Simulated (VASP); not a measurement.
# Ta2PtN4 (P4/mmm) in VASP: relaxation of cell and atoms with r2SCAN+rVV10

Aim: the relaxation of cell and atoms of Ta2PtN4 with r2SCAN+rVV10.

Everything below comes from runs of VASP 6.6.1. Logs are shortened: lines on timing, memory, paths and dates and some standing lists are left out, and cuts for length are marked.

## Step 1: The cell of the first run

Symmetry: P4/mmm, No. 123, tetragonal system. Conventional cell: a = 5.235 Å, b = 5.235 Å, c = 2.736 Å, α = 90.00°, β = 90.00°, γ = 90.00°. Ta (site symmetry mmm) has 8 N at 2.30 Å and 2 Ta at 2.74 Å and 4 Pt at 2.95 Å within 3.0 Å. Within 2.6 Å of Pt (site symmetry 4/mmm) lie 4 N at 1.97 Å. Within 2.6 Å of N (site symmetry m2m) lie 1 Pt at 1.97 Å and 4 Ta at 2.30 Å and 2 N at 2.45 Å.

## Step 2: Relaxation of cell and atoms, r2SCAN+rVV10

POSCAR reads:

```
Ta2PtN4
1.0
    5.2352396966      0.0000000000      0.0000000000
    0.0000000000      5.2352396966      0.0000000000
    0.0000000000      0.0000000000      2.7364780730
Ta Pt N
2 1 4
Direct
    0.5000000000      0.0000000000      0.5000000000
    0.0000000000      0.5000000000      0.5000000000
    0.0000000000      0.0000000000      0.0000000000
    0.2657260847      0.7342739153      0.0000000000
    0.2657260847      0.2657260847      0.0000000000
    0.7342739153      0.7342739153      0.0000000000
    0.7342739153      0.2657260847      0.0000000000
```

INCAR.step1 reads:

```
SYSTEM = Ta2PtN4
PREC = Accurate ; ENCUT = 600
ISMEAR = -1 ; SIGMA = 0.03
LREAL = .FALSE. ; LASPH = .TRUE.
NELM = 80 ; GGA = PE
ALGO = Normal ; EDIFF = 1E-4
LWAVE = .TRUE. ; LCHARG = .FALSE.
```

INCAR.step2 reads:

```
SYSTEM = Ta2PtN4
PREC = Accurate ; ENCUT = 600
EDIFF = 1E-6 ; ISMEAR = -1
SIGMA = 0.03 ; LREAL = .FALSE.
LASPH = .TRUE. ; NELM = 80
ALGO = Normal ; ISIF = 3
LWAVE = .FALSE. ; LCHARG = .FALSE.
METAGGA = R2SCAN ; LMIXTAU = .TRUE.
LUSE_VDW = .TRUE. ; IVDW_NL = 2
BPARAM = 11.95 ; CPARAM = 0.0093
IBRION = 2 ; NSW = 100
EDIFFG = -0.01 ; ISTART = 1
```

KPOINTS reads:

```
regular mesh
0
G
  4 4 8
  0 0 0
```

Potentials or basis: VASP PAW PBE potentials, release 64 (Ta_pv, Pt, N).

Launch:

```bash
$ cat potpaw_PBE.64/Ta_pv/POTCAR potpaw_PBE.64/Pt/POTCAR potpaw_PBE.64/N/POTCAR > POTCAR
$ cp INCAR.step1 INCAR
$ mpirun -np 1 vasp_std > vasp.out
$ cp INCAR.step2 INCAR
$ mpirun -np 1 vasp_std > vasp.out
```

OUTCAR:

```text
SYSTEM = Ta2PtN4
   PREC = Accurate
   ENCUT = 600
   EDIFF = 1E-6
   ISMEAR = -1
   LREAL = .FALSE.
   LASPH = .TRUE.
   NELM = 80
   ISIF = 3
   METAGGA = R2SCAN
   IVDW_NL = 2
   BPARAM = 11.95
   IBRION = 2
   NSW = 100
   EDIFFG = -0.01
   ISTART = 1

 ion  position               nearest neighbor table
   1  0.500  0.000  0.500-   4 2.30   5 2.30   6 2.30   7 2.30   4 2.30   5 2.30   6 2.30   7 2.30
                             3 2.95   3 2.95   3 2.95   3 2.95
   2  0.000  0.500  0.500-   4 2.30   5 2.30   6 2.30   7 2.30   4 2.30   5 2.30   6 2.30   7 2.30
                             3 2.95   3 2.95   3 2.95   3 2.95
   3  0.000  0.000  0.000-   4 1.97   5 1.97   6 1.97   7 1.97   1 2.95   2 2.95   1 2.95   2 2.95
                             2 2.95   2 2.95   1 2.95   1 2.95
   4  0.266  0.734  0.000-   3 1.97   2 2.30   1 2.30   1 2.30   2 2.30
   5  0.266  0.266  0.000-   3 1.97   2 2.30   1 2.30   1 2.30   2 2.30
   6  0.734  0.734  0.000-   3 1.97   2 2.30   1 2.30   1 2.30   2 2.30
   7  0.734  0.266  0.000-   3 1.97   2 2.30   1 2.30   1 2.30   2 2.30

  LATTYP: Found a simple tetragonal cell.
 ALAT       =     5.2352396966
 C/A-ratio  =     0.5227034924

  Lattice vectors:

 A1 = (   5.2352396966,   0.0000000000,   0.0000000000)
 A2 = (   0.0000000000,   5.2352396966,   0.0000000000)
 A3 = (   0.0000000000,   0.0000000000,   2.7364780730)

Analysis of symmetry for initial positions (statically):
=====================================================================
 Subroutine PRICEL returns:
 Original cell was already a primitive cell.

 Routine SETGRP: Setting up the symmetry group for a
 simple tetragonal supercell.

 Subroutine GETGRP returns: Found 16 space group operations
 (whereof 16 operations were pure point group operations)
 out of a pool of 16 trial point group operations.

The static configuration has the point symmetry D_4h.

Analysis of symmetry for dynamics (positions and initial velocities):
=====================================================================
 Subroutine PRICEL returns:
 Original cell was already a primitive cell.

 Routine SETGRP: Setting up the symmetry group for a
 simple tetragonal supercell.

 Subroutine GETGRP returns: Found 16 space group operations
 (whereof 16 operations were pure point group operations)
 out of a pool of 16 trial point group operations.

The dynamic configuration has the point symmetry D_4h.

 Subroutine INISYM returns: Found 16 space group operations
 (whereof 16 operations are pure point group operations),
 and found     1 'primitive' translations

----------------------------------------------------------------------------------------

                                     Primitive cell

  volume of cell :      75.0007

  direct lattice vectors                    reciprocal lattice vectors
     5.235239697  0.000000000  0.000000000     0.191013222  0.000000000  0.000000000
     0.000000000  5.235239697  0.000000000     0.000000000  0.191013222  0.000000000
     0.000000000  0.000000000  2.736478073     0.000000000  0.000000000  0.365433222

  length of vectors
     5.235239697  5.235239697  2.736478073     0.191013222  0.191013222  0.365433222

  position of ions in fractional coordinates (direct lattice)
     0.500000000  0.000000000  0.500000000
     0.000000000  0.500000000  0.500000000
     0.000000000  0.000000000  0.000000000
     0.265726085  0.734273915  0.000000000
     0.265726085  0.265726085  0.000000000
     0.734273915  0.734273915  0.000000000
     0.734273915  0.265726085  0.000000000

  ion indices of the primitive-cell ions
   primitive index   ion index
                 1           1
                 2           2
                 3           3
                 4           4
                 5           5
                 6           6
                 7           7

----------------------------------------------------------------------------------------

 KPOINTS: regular mesh

Automatic generation of k-mesh.
 Grid dimensions read from file:
 generate k-points for:    4    4    8

 Generating k-lattice:

  Cartesian coordinates                     Fractional coordinates (reciprocal lattice)
     0.047753305  0.000000000  0.000000000     0.250000000  0.000000000  0.000000000
     0.000000000  0.047753305  0.000000000     0.000000000  0.250000000  0.000000000
     0.000000000  0.000000000  0.045679153     0.000000000  0.000000000  0.125000000

  Length of vectors
     0.047753305  0.047753305  0.045679153

  Shift w.r.t. Gamma in fractional coordinates (k-lattice)
     0.000000000  0.000000000  0.000000000

 Subroutine IBZKPT returns following result:
 ===========================================

 Found     30 irreducible k-points:

 Following reciprocal coordinates:
            Coordinates               Weight
  0.000000  0.000000  0.000000      1.000000
  0.250000  0.000000  0.000000      4.000000
  0.500000  0.000000  0.000000      2.000000
  0.250000  0.250000  0.000000      4.000000
  0.500000  0.250000  0.000000      4.000000
  0.500000  0.500000  0.000000      1.000000
[... 16 lines left out ...]
  0.500000  0.250000  0.375000      8.000000
  0.500000  0.500000  0.375000      2.000000
 [... further k-points ...]
   k-points           NKPTS =     30   k-points in BZ     NKDIM =     30   number of bands    NBANDS=     31
   number of dos      NEDOS =    301   number of ions     NIONS =      7
   total plane-waves  NPLWV =  42336
   dimension x,y,z NGX =    42 NGY =   42 NGZ =   24
   dimension x,y,z NGXF=    84 NGYF=   84 NGZF=   48
   ions per type =               2   1   4
   NGX,Y,Z   is equivalent  to a cutoff of  13.34, 13.34, 14.58 a.u.
   NGXF,Y,Z  is equivalent  to a cutoff of  26.67, 26.67, 29.16 a.u.
 SYSTEM =  Ta2PtN4
   PREC   = accura    normal or accurate (medium, high low for compatibility)
   ISTART =      1    job   : 0-new  1-cont  2-samecut
   ICHARG =      0    charge: 1-file 2-atom 10-const
   ISPIN  =      1    spin polarized calculation?
   LNONCOLLINEAR =      F non collinear calculations
   LSORBIT =      F    spin-orbit coupling
   LASPH  =      T    aspherical Exc in radial PAW
   ENCUT  =  600.0 eV  44.10 Ry    6.64 a.u.  10.46 10.46  5.47*2*pi/ulx,y,z
   NELM   =     80;   NELMIN=  2; NELMDL=  0     # of ELM steps
   EDIFF  = 0.1E-05   stopping-criterion for ELM
   LREAL  =      F    real-space projection
   EDIFFG = -.1E-01   stopping-criterion for IOM
   NSW    =    100    number of steps for IOM
   IBRION =      2    ionic relax: 0-MD 1-quasi-New 2-CG
   NFREE  =      1    steps in history (QN), initial steepest desc. (CG)
   ISIF   =      3    stress and relaxation
   ISYM   =      2    0-nonsym 1-usesym 2-fastsym
   POTIM  = 0.5000    time-step for ionic-motion
   TEBEG  =    0.0;   TEEND  =   0.0 temperature during run
   PSTRESS=    0.0 pullay stress
   NELECT =      52.0000    total number of electrons
   NUPDOWN=      -1.0000    fix difference up-down
   EMIN   =  10.00;   EMAX   =-10.00  energy-range for DOS
   EFERMI =   0.00;   METHOD = LEGACY
   ISMEAR =    -1;   SIGMA  =   0.03  broadening in eV -4-tet -1-fermi 0-gaus
   EFERMI_NEDOS =   21; number of points for ismear=-14 and -15
   IALGO  =     38    algorithm
   IMIX   =      4    mixing-type and parameters
     AMIX     =   0.40;   BMIX     =  1.00
     AMIX_MAG =   1.60;   BMIX_MAG =  1.00
  volume/ion in A,a.u.               =      10.71        72.30
  Fermi-wavevector in a.u.,A,eV,Ry     =   1.448953  2.738124 28.564945  2.099464
  Thomas-Fermi vector in A             =   2.566735
   LORBIT       =      0    0 simple, 1 ext, 2 COOP (PROOUT), +10 PAW based schemes
   METAGGA = R2SCAN    functional components
   LHFCALC =     F    Hartree Fock is set to
   AEXX    =    0.0000 exact exchange contribution
   IVDW_NL    =     2    kernel type
   BPARAM     =11.9500
   IVDW    =     0    specifies the selected vdW correction
   LEPSILON=     F    determine dielectric tensor
   LRPA    =     F    only Hartree local field effects (RPA)
 conjugate gradient relaxation of ions
 non-spin polarized calculation
  energy-cutoff  :      600.00
  volume of cell :       75.00
 maximum number of plane-waves:      2520
 NGX is ok and might be reduce to    42

--------------------------------------- Ionic step        1  -------------------------------------------

 number of electron      51.9999996 magnetization

 Free energy of the ion-electron system (eV)
  ---------------------------------------------------
  ext. energy  EPLUGINS =         0.00000000
  ---------------------------------------------------
  free energy    TOTEN  =      -183.75871921 eV

  energy without entropy =     -183.74891295  energy(sigma->0) =     -183.75381608

------------------------ aborting loop because EDIFF is reached ----------------------------------------

  FORCE on cell =-STRESS in cart. coord.  units (eV):
  Direction    XX          YY          ZZ          XY          YZ          ZX
  --------------------------------------------------------------------------------------
  -------------------------------------------------------------------------------------
  Total        2.1683550      2.1683550      1.7838014      0.0000000      0.0000000      0.0000000
  in kB       46.3207791     46.3207791     38.1058772      0.0000000      0.0000000      0.0000000
  external PRESSURE =      43.5824784 kB  Pullay stress =       0.0000000 kB
[... 231 lines left out ...]
  energy  without entropy=     -183.7633000154  energy(sigma->0) =     -183.76847857

--------------------------------------- Ionic step        7  -------------------------------------------

 number of electron      51.9999997 magnetization

 Free energy of the ion-electron system (eV)
  ---------------------------------------------------
  ext. energy  EPLUGINS =         0.00000000
  ---------------------------------------------------
  free energy    TOTEN  =      -183.77367382 eV

  energy without entropy =     -183.76333928  energy(sigma->0) =     -183.76850655

 E-fermi :   7.4064     XC(G=0): -13.7274

 val. band max:        7.3927358118   @ k =   0.5000   0.2500   0.1250
 cond. band min:       7.4306939023   @ k =   0.5000   0.0000   0.2500
 fundamental gap:      0.0379580906
 Fermi energy:         7.4064430508

 k-point     1 :       0.0000    0.0000    0.0000
  band No.  band energies     occupation
      1     -29.6617      2.00000
      2     -29.6617      2.00000
      3     -29.4021      2.00000
      4     -29.4021      2.00000
      5     -28.8446      2.00000
      6     -28.8317      2.00000
[... 805 lines left out ...]
     30      10.1338      0.00000
     31      10.5375      0.00000

 [... further k-points ...]

------------------------ aborting loop because EDIFF is reached ----------------------------------------

  FORCE on cell =-STRESS in cart. coord.  units (eV):
  Direction    XX          YY          ZZ          XY          YZ          ZX
  --------------------------------------------------------------------------------------
  -------------------------------------------------------------------------------------
  Total        0.0676382      0.0676382      0.0304782      0.0000000      0.0000000     -0.0000000
  in kB        1.4236262      1.4236262      0.6414951      0.0000000      0.0000000     -0.0000000
  external PRESSURE =       1.1629158 kB  Pullay stress =       0.0000000 kB
[... 22 lines left out ...]
  FREE ENERGIE OF THE ION-ELECTRON SYSTEM (eV)
  ---------------------------------------------------
  free  energy   TOTEN  =      -183.7736738182 eV

  energy  without entropy=     -183.7633392763  energy(sigma->0) =     -183.76850655

 reached required accuracy - stopping structural energy minimisation
```

Run time: 28 min. Hardware: 1 thread of Intel Xeon 8259CL, shared host; peak memory 0.44 GiB.

What came out:

```
Free energy                           : -183.7737 eV
Relaxed volume                        : 10.87 Å³/atom
Relaxed cell                          : a = 5.264 Å, b = 5.264 Å, c = 2.747 Å, α = 90.00°, β = 90.00°, γ = 90.00°
Space group after relaxing (to 0.1 Å) : P4/mmm (No. 123)
Energy gained by relaxing             : 2.1 meV/atom
Ionic steps                           : 7
Pressure after relaxing               : 0.1 GPa
Largest force after relaxing          : 0.005 eV/Å
Band gap on the k mesh                : zero (bands 26 and 27 overlap by 1.38 eV)
```

Forces on the atoms (eV/Å):
```
Ta   0.000  0.000  0.000
Ta   0.000  0.000  0.000
Pt   0.000  0.000  0.000
N    0.004 -0.004  0.000
N    0.004  0.004  0.000
N   -0.004 -0.004  0.000
N   -0.004  0.004  0.000
```

Step by step:
```
step  energy change (eV)  largest force (eV/Å)  pressure (GPa)  volume (Å³)
   1              0.0000                0.0551            4.36        75.00
   2              0.0498                0.4927           -8.49        78.21
   3             -0.0134                0.1268            0.06        75.99
   4             -0.0147                0.0073           -0.07        76.15
   5             -0.0147                0.0148           -0.10        76.14
   6             -0.0149                0.0101            0.16        76.12
   7             -0.0150                0.0050            0.12        76.12
```

Final structure:
```
Ta Pt N
1.0
     5.26418    0.00000    0.00000
     0.00000    5.26418    0.00000
     0.00000    0.00000    2.74692
Ta Pt N
2 1 4
Cartesian
  2.6321 0.0000 1.3735
  0.0000 2.6321 1.3735
  0.0000 0.0000 0.0000
  1.3949 3.8692 0.0000
  1.3949 1.3949 0.0000
  3.8692 3.8692 0.0000
  3.8692 1.3949 0.0000
```

Caveat: the PAW data sets were made with another functional, which shifts forces and pressure a little; spin-orbit coupling is left out, which moves the levels of the heavy elements.

The gap in the log of VASP goes by the Fermi energy; the results here count the filled bands.